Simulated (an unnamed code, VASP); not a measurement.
**One calculation of Sn, two programs**

Contents of INCAR:

```
PREC = Accurate
ENCUT = 600
EDIFF = 1E-6
ISMEAR = 0
SIGMA = 0.1
LREAL = F
LASPH = T
NELM = 100
ALGO = Normal
ISIF = 3
LWAVE = F
LCHARG = F
GGA = PE
IBRION = 2
NSW = 90
EDIFFG = -0.04
```

File KPOINTS:

```
Automatic mesh
0
Gamma
  6 6 4
```

Contents of POSCAR:

```
Sn
1.0
    1.7800098100     -2.3568779100      0.0000000000
    1.7800098100      2.3568779100      0.0000000000
    0.0000000000      0.0000000000      6.8665991900
Sn
2
Direct
    0.2500000000      0.7500000000      0.7929363200
    0.7500000000      0.2500000000      0.2070636800
```

Input for the unnamed code:

```yaml
crystal:
  lattice:
    - [1.78000981, -2.35687791, 0.0]
    - [1.78000981, 2.35687791, 0.0]
    - [0.0, 0.0, 6.86659919]
  atoms:
    - { symbol: Sn, position: [0.25, 0.75, 0.79293632] }
    - { symbol: Sn, position: [0.75, 0.25, 0.20706368] }
basis:
  ecutwfc: 420
kpoints:
  mp_grid: { grid: [6, 6, 4] }
hamiltonian:
  xc: pbe
scf:
  occupations: { method: gaussian, width: 0.1 }
  lower_state_search: "off"
output:
  forces: true
  stress: true
  eigenvalues: true
relax:
  adjacent_minimum: "off"
  f_tol: 0.04
  max_steps: 70
  cell: { stress_tol: 0.4 }
```

Alike in both runs: task relaxation of cell and atoms; functional PBE; k mesh 6 × 6 × 4; occupations gaussian, width 0.1 eV; no spin polarisation.

|  | VASP | unnamed code |
| --- | --- | --- |
| version | VASP 6.6.1 | unnamed code |
| potentials or method | VASP PAW PBE potentials, release 64 (Sn_d) | scalar-relativistic, plane waves, PAW |
| plane-wave cutoff (eV) | 600 | 420 |
| valence electrons in the cell | 28 | 28 |

```csv
,VASP,unnamed code,unnamed code less VASP
"gap on the k mesh at the Fermi level, each at its own relaxed structure (eV)",none,none,-
relaxed volume (Å³/atom),27.40,27.38,-0.020
relaxed length of the cell vector where the two differ most in proportion (Å),3.184,3.235,+0.0507
```

A gap of «none» marks a metal or a gap that the smearing closes.

The k mesh is coarse, so the values compare programs but aren't converged.

Run times:

- unnamed code: 57 s of wall time on 1 thread of an Intel Xeon at 2.5 GHz (Skylake/Cascade Lake), started by `dft run input.yaml --threads 1 --pin off --max-ram 2560MiB --backend cpu --events-out ev --progress --plain --runs-dir out`.

Each time is that of a single run on a host shared with other jobs, which can slow it. The unnamed code's time covers its whole relaxation, of 12 steps. The unnamed code was a development build. These times show the scale of the cost.
